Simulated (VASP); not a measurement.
Wanted: the native input for a VASP 6.6.1 run.

| Quantity | Value |
| --- | --- |
| Task | relaxation of cell and atoms |
| Functional | PBE |
| Dispersion | D4 |
| Potentials or basis | VASP PAW PBE potentials, release 64 (Cd, Se) |
| Cutoff | 600 eV |
| k mesh | 7 × 7 × 4 |
| Occupations | fermi-dirac, width 0.05 eV |
| Spin | no spin polarisation |
| Dipole correction | no |
| Further INCAR settings | ALGO = Normal; EDIFF = 1e-06; IBRION = 2; EDIFFG = -0.01; NSW = 60; ISIF = 3 |

The structure of CdSe lies in POSCAR:

```
CdSe
1.0
    4.3000000000      0.0000000000      0.0000000000
   -2.1500000000      3.7239092363      0.0000000000
    0.0000000000      0.0000000000      7.0200000000
Cd Se
2 2
Direct
    0.6666666667      0.3333333333      0.5000000000
    0.3333333333      0.6666666667      0.0000000000
    0.6666666667      0.3333333333      0.8850000000
    0.3333333333      0.6666666667      0.3850000000
```

These files were run (other wordings do the same):

INCAR

```
SYSTEM = CdSe
  PREC = Accurate
  ENCUT = 600
  EDIFF = 1E-6
  ISMEAR = -1
  SIGMA = 0.05
  LREAL = .False.
  LASPH = .True.
  NELM = 60
  ALGO = Normal
  ISIF = 3
  LWAVE = .False.
  LCHARG = .False.
  GGA = PE
  IVDW = 13
  IBRION = 2
  NSW = 60
  EDIFFG = -0.01
```

KPOINTS

```
regular mesh
0
Gamma
  7 7 4
  0 0 0
```

Potentials or basis: VASP PAW PBE potentials, release 64 (Cd, Se).

Run with:

```sh
$ cat potpaw_PBE.64/Cd/POTCAR potpaw_PBE.64/Se/POTCAR > POTCAR
$ mpirun -np 1 vasp_std > vasp.out
```

It gave:

```json
{"Relaxed volume": "28.72 Å³/atom", "Relaxed cell": "a = 4.330 Å, b = 4.330 Å, c = 7.078 Å, α = 90.00°, β = 90.00°, γ = 120.00°", "Space group after relaxing (to 0.1 Å)": "P6_3mc (No. 186)", "Energy gained by relaxing": "7.3 meV/atom", "Ionic steps": "11", "Pressure after relaxing": "0.0 GPa", "Band gap on the k mesh": "0.62 eV", "Dispersion energy per atom": "-0.316 eV"}
```

Caveat: semilocal functionals underestimate gaps, and a narrow one can read as zero.

Run time: 7.1 min on 1 thread of Intel(R) Xeon(R) Platinum 8259CL CPU @ 2.50GHz (Skylake/Cascade Lake) (shared host), peak memory 0.3 GiB.
